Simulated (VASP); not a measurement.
# TaS2 in VASP: single point with PBE

Aim: the single point of TaS2 with PBE.

All numbers are computed with VASP 6.6.1; they aren't measurements. Logs are shortened: lines on timing, memory, paths and dates and some standing lists are left out, and cuts for length are marked.

## 1. The cell of the first run

The cell holds a slab with vacuum, 3 atoms: a = 3.277 Å, b = 3.277 Å, c = 21.720 Å, α = 90.00°, β = 90.00°, γ = 120.00°.

## 2. Single point, PBE

Contents of INCAR:

```
  PREC = Accurate
  ENCUT = 400
  EDIFF = 1E-6
  ISMEAR = 0
  SIGMA = 0.04
  LREAL = F
  LASPH = T
  NELM = 120
  ALGO = Normal
  ISIF = 2
  LWAVE = F
  LCHARG = T
  LDIPOL = T
  IDIPOL = 3
  DIPOL = 0.5 0.5 0.417
  GGA = PE
  LELF = T
  LVHAR = T
  LVACPOTAV = T
  NBANDS = 18
  GGA_COMPAT = F
  NELMDL = -8
```

Contents of KPOINTS:

```
Automatic mesh
0
Gamma
  12 12 1
```

Contents of POSCAR:

```
TaS2
1.0
    3.2765012303      0.0000000000      0.0000000000
   -1.6382506152      2.8375333010      0.0000000000
    0.0000000000      0.0000000000     21.7200000000
S Ta
2 1
Direct
    0.6666666667      0.3333333333      0.3440420387
    0.6666666667      0.3333333333      0.4898840418
    0.3333333333      0.6666666667      0.4169296627
```

Potentials or basis: VASP PAW PBE potentials, release 64 (S, Ta_pv).

Launch:

```
$ cat potpaw_PBE.64/S/POTCAR potpaw_PBE.64/Ta_pv/POTCAR > POTCAR
$ mpirun -np 1 vasp_std > vasp.out
```

OUTCAR:

```text
PREC = Accurate
   ENCUT = 400
   EDIFF = 1E-6
   ISMEAR = 0
   LREAL = F
   LASPH = T
   NELM = 120
   ISIF = 2
   GGA = PE
   NELMDL = -8

 ion  position               nearest neighbor table
   1  0.667  0.333  0.344-   3 2.47   3 2.47   3 2.47
   2  0.667  0.333  0.490-   3 2.47   3 2.47   3 2.47
   3  0.333  0.667  0.417-   1 2.47   1 2.47   1 2.47   2 2.47   2 2.47   2 2.47

  LATTYP: Found a hexagonal cell.
 ALAT       =     3.2765012303
 C/A-ratio  =     6.6290223850

  Lattice vectors:

 A1 = (   3.2765012303,   0.0000000000,   0.0000000000)
 A2 = (  -1.6382506152,   2.8375333010,   0.0000000000)
 A3 = (   0.0000000000,   0.0000000000,  21.7200000000)

Analysis of symmetry for initial positions (statically):
=====================================================================
 Subroutine PRICEL returns:
 Original cell was already a primitive cell.

 Routine SETGRP: Setting up the symmetry group for a
 hexagonal supercell.

 Subroutine GETGRP returns: Found  6 space group operations
 (whereof  6 operations were pure point group operations)
 out of a pool of 24 trial point group operations.

The static configuration has the point symmetry C_3v.

Analysis of symmetry for dynamics (positions and initial velocities):
=====================================================================
 Subroutine PRICEL returns:
 Original cell was already a primitive cell.

 Routine SETGRP: Setting up the symmetry group for a
 hexagonal supercell.

 Subroutine GETGRP returns: Found  6 space group operations
 (whereof  6 operations were pure point group operations)
 out of a pool of 24 trial point group operations.

The dynamic configuration has the point symmetry C_3v.

 Subroutine INISYM returns: Found  6 space group operations
 (whereof  6 operations are pure point group operations),
 and found     1 'primitive' translations

----------------------------------------------------------------------------------------

                                     Primitive cell

  volume of cell :     201.9348

  direct lattice vectors                    reciprocal lattice vectors
     3.276501230  0.000000000  0.000000000     0.305203609  0.176209386  0.000000000
    -1.638250615  2.837533301  0.000000000     0.000000000  0.352418771  0.000000000
     0.000000000  0.000000000 21.720000000     0.000000000  0.000000000  0.046040516

  length of vectors
     3.276501230  3.276501230 21.720000000     0.352418771  0.352418771  0.046040516

  position of ions in fractional coordinates (direct lattice)
     0.666666667  0.333333333  0.344042039
     0.666666667  0.333333333  0.489884042
     0.333333333  0.666666667  0.416929663

  ion indices of the primitive-cell ions
   primitive index   ion index
                 1           1
                 2           2
                 3           3

----------------------------------------------------------------------------------------

 KPOINTS: Automatic mesh

Automatic generation of k-mesh.
 Grid dimensions read from file:
 generate k-points for:   12   12    1

 Generating k-lattice:

  Cartesian coordinates                     Fractional coordinates (reciprocal lattice)
     0.025433634  0.014684115  0.000000000     0.083333333  0.000000000  0.000000000
     0.000000000  0.029368231  0.000000000     0.000000000  0.083333333  0.000000000
     0.000000000  0.000000000  0.046040516     0.000000000  0.000000000  1.000000000

  Length of vectors
     0.029368231  0.029368231  0.046040516

  Shift w.r.t. Gamma in fractional coordinates (k-lattice)
     0.000000000  0.000000000  0.000000000

 Subroutine IBZKPT returns following result:
 ===========================================

 Found     19 irreducible k-points:

 Following reciprocal coordinates:
            Coordinates               Weight
  0.000000  0.000000  0.000000      1.000000
  0.083333  0.000000  0.000000      6.000000
  0.166667  0.000000  0.000000      6.000000
  0.250000  0.000000  0.000000      6.000000
  0.333333  0.000000  0.000000      6.000000
  0.416667  0.000000  0.000000      6.000000
[... 11 lines left out ...]
  0.333333  0.250000  0.000000     12.000000
  0.333333  0.333333  0.000000      2.000000
   k-points           NKPTS =     19   k-points in BZ     NKDIM =     19   number of bands    NBANDS=     18
   number of dos      NEDOS =    301   number of ions     NIONS =      3
   total plane-waves  NPLWV =  82944
   dimension x,y,z NGX =    24 NGY =   24 NGZ =  144
   dimension x,y,z NGXF=    48 NGYF=   48 NGZF=  288
   ions per type =               2   1
   NGX,Y,Z   is equivalent  to a cutoff of  12.18, 12.18, 11.02 a.u.
   NGXF,Y,Z  is equivalent  to a cutoff of  24.35, 24.35, 22.04 a.u.
 SYSTEM =  unknown system
   PREC   = accura    normal or accurate (medium, high low for compatibility)
   ISTART =      0    job   : 0-new  1-cont  2-samecut
   ICHARG =      2    charge: 1-file 2-atom 10-const
   ISPIN  =      1    spin polarized calculation?
   LNONCOLLINEAR =      F non collinear calculations
   LSORBIT =      F    spin-orbit coupling
   LASPH  =      T    aspherical Exc in radial PAW
   ENCUT  =  400.0 eV  29.40 Ry    5.42 a.u.   5.34  5.34 35.42*2*pi/ulx,y,z
   NELM   =    120;   NELMIN=  2; NELMDL= -8     # of ELM steps
   EDIFF  = 0.1E-05   stopping-criterion for ELM
   LREAL  =      F    real-space projection
   EDIFFG = 0.1E-04   stopping-criterion for IOM
   NSW    =      0    number of steps for IOM
   IBRION =     -1    ionic relax: 0-MD 1-quasi-New 2-CG
   NFREE  =      0    steps in history (QN), initial steepest desc. (CG)
   ISIF   =      2    stress and relaxation
   ISYM   =      2    0-nonsym 1-usesym 2-fastsym
   POTIM  = 0.5000    time-step for ionic-motion
   TEBEG  =    0.0;   TEEND  =   0.0 temperature during run
   PSTRESS=    0.0 pullay stress
   NELECT =      23.0000    total number of electrons
   NUPDOWN=      -1.0000    fix difference up-down
   EMIN   =  10.00;   EMAX   =-10.00  energy-range for DOS
   EFERMI =   0.00;   METHOD = LEGACY
   ISMEAR =     0;   SIGMA  =   0.04  broadening in eV -4-tet -1-fermi 0-gaus
   EFERMI_NEDOS =   21; number of points for ismear=-14 and -15
   IALGO  =     38    algorithm
   IMIX   =      4    mixing-type and parameters
     AMIX     =   0.40;   BMIX     =  1.00
     AMIX_MAG =   1.60;   BMIX_MAG =  1.00
  volume/ion in A,a.u.               =      67.31       454.24
  Fermi-wavevector in a.u.,A,eV,Ry     =   0.793561  1.499613  8.568123  0.629739
  Thomas-Fermi vector in A             =   1.899521
   LORBIT       =      0    0 simple, 1 ext, 2 COOP (PROOUT), +10 PAW based schemes
   GGA     = PE    functional components
   LHFCALC =     F    Hartree Fock is set to
   AEXX    =    0.0000 exact exchange contribution
   IVDW    =     0    specifies the selected vdW correction
   LEPSILON=     F    determine dielectric tensor
   LRPA    =     F    only Hartree local field effects (RPA)
 non-spin polarized calculation
 Gauss-broadening in eV      SIGMA  =   0.04
  energy-cutoff  :      400.00
  volume of cell :      201.93
 maximum number of plane-waves:      3701
 NGX is ok and might be reduce to    24
   NGX = 11   NGY = 11   NGZ = 71

 dipolmoment           0.000000      0.000000     -0.000000 electrons x Angstroem

 number of electron      23.0000000 magnetization

 dipolmoment           0.000000      0.000000      0.000175 electrons x Angstroem

 Free energy of the ion-electron system (eV)
  ---------------------------------------------------
  ext. energy  EPLUGINS =         0.00000000
  ---------------------------------------------------
  free energy    TOTEN  =       -23.18139225 eV

  energy without entropy =      -23.17994074  energy(sigma->0) =      -23.18066650

 E-fermi :  -2.8679     XC(G=0):  -3.4664

 val. band max:       -2.8769404732   @ k =   0.2500   0.0000   0.0000
 cond. band min:      -2.7618562789   @ k =   0.3333   0.1667   0.0000
 fundamental gap:      0.1150841943
 Fermi energy:        -2.8678712830

 k-point     1 :       0.0000    0.0000    0.0000
  band No.  band energies     occupation
      1     -37.2864      2.00000
      2     -37.1406      2.00000
      3     -37.1406      2.00000
      4     -16.9443      2.00000
      5     -15.4080      2.00000
      6      -8.5522      2.00000
[... 10 lines left out ...]
     17       2.0531      0.00000
     18       2.7365      0.00000

 k-point     2 :       0.0833    0.0000    0.0000
  band No.  band energies     occupation
      1     -37.2818      2.00000
      2     -37.1650      2.00000
      3     -37.1462      2.00000
      4     -16.8399      2.00000
      5     -15.3744      2.00000
      6      -8.4240      2.00000
[... 10 lines left out ...]
     17       2.4627      0.00000
     18       2.8703      0.00000

 k-point     3 :       0.1667    0.0000    0.0000
  band No.  band energies     occupation
      1     -37.2693      2.00000
      2     -37.2311      2.00000
      3     -37.1614      2.00000
      4     -16.5445      2.00000
      5     -15.2794      2.00000
      6      -8.0754      2.00000
[... 10 lines left out ...]
     17       3.0717      0.00000
     18       3.2505      0.00000

 k-point     4 :       0.2500    0.0000    0.0000
  band No.  band energies     occupation
      1     -37.3200      2.00000
      2     -37.2521      2.00000
      3     -37.1820      2.00000
      4     -16.1108      2.00000
      5     -15.1408      2.00000
      6      -7.6996      2.00000
[... 270 lines left out ...]
      4     -15.0974      2.00000
      5     -14.8043      2.00000
      6      -7.8958      2.00000
[... 10 lines left out ...]
     17       4.3529      0.00000
     18       5.3109      0.00000

 k-point    18 :       0.3333    0.2500    0.0000
  band No.  band energies     occupation
      1     -37.4328      2.00000
      2     -37.3255      2.00000
      3     -37.2112      2.00000
      4     -14.8835      2.00000
      5     -14.7292      2.00000
      6      -7.8630      2.00000
[... 10 lines left out ...]
     17       3.9227      0.00000
     18       5.1759      0.00000

 k-point    19 :       0.3333    0.3333    0.0000
  band No.  band energies     occupation
      1     -37.4058      2.00000
      2     -37.3672      2.00000
      3     -37.2089      2.00000
      4     -14.8058      2.00000
      5     -14.6976      2.00000
      6      -7.8773      2.00000
[... 10 lines left out ...]
     17       4.2043      0.00000
     18       4.5922      0.00000

------------------------ aborting loop because EDIFF is reached ----------------------------------------

  FORCE on cell =-STRESS in cart. coord.  units (eV):
  Direction    XX          YY          ZZ          XY          YZ          ZX
  --------------------------------------------------------------------------------------
  -------------------------------------------------------------------------------------
  Total        1.8728103      1.8728103     -0.0200491     -0.0000000      0.0000000     -0.0000000
  in kB       14.8591254     14.8591254     -0.1590720     -0.0000000      0.0000000     -0.0000000
  external PRESSURE =       9.8530596 kB  Pullay stress =       0.0000000 kB

 VOLUME and BASIS-vectors are now :
 -----------------------------------------------------------------------------
  energy-cutoff  :      400.00
  volume of cell :      201.93
      direct lattice vectors                 reciprocal lattice vectors
     3.276501230  0.000000000  0.000000000     0.305203609  0.176209386  0.000000000
    -1.638250615  2.837533301  0.000000000     0.000000000  0.352418771  0.000000000
     0.000000000  0.000000000 21.720000000     0.000000000  0.000000000  0.046040516

 POSITION                                       TOTAL-FORCE (eV/Angst)
 -----------------------------------------------------------------------------------
      1.63825      0.94584      7.47259         0.000000      0.000000     -0.010320
      1.63825      0.94584     10.64028        -0.000000      0.000000     -0.007460
     -0.00000      1.89169      9.05571         0.000000     -0.000000      0.017780
 -----------------------------------------------------------------------------------
    total drift:                               -0.000000      0.000000     -0.000453

  FREE ENERGIE OF THE ION-ELECTRON SYSTEM (eV)
  ---------------------------------------------------
  free  energy   TOTEN  =       -23.1813922516 eV

  energy  without entropy=      -23.1799407391  energy(sigma->0) =      -23.18066650

 vacuum level on the upper side and lower side of the slab         3.020         3.017
```

It took 64 s on 1 thread of Intel Xeon (Emerald Rapids), shared host; peak memory 0.27 GiB.

What came out:

```yaml
Free_energy: -23.1814 eV
Largest_force: 0.018 eV/Å
Band_gap_on_the_k_mesh: zero (an odd number of electrons rules out a gap without spin polarisation)
```

Forces in eV/Å, atoms in the order of the input:
```
S    0.000  0.000 -0.010
S    0.000  0.000 -0.007
Ta   0.000  0.000  0.018
```

Caveat: spin-orbit coupling is left out, which moves the levels of the heavy elements; an odd number of electrons without spin polarisation forces a metal; a magnetic or distorted state may lie lower.

The gap in the log of VASP goes by the Fermi energy; the results here count the filled bands.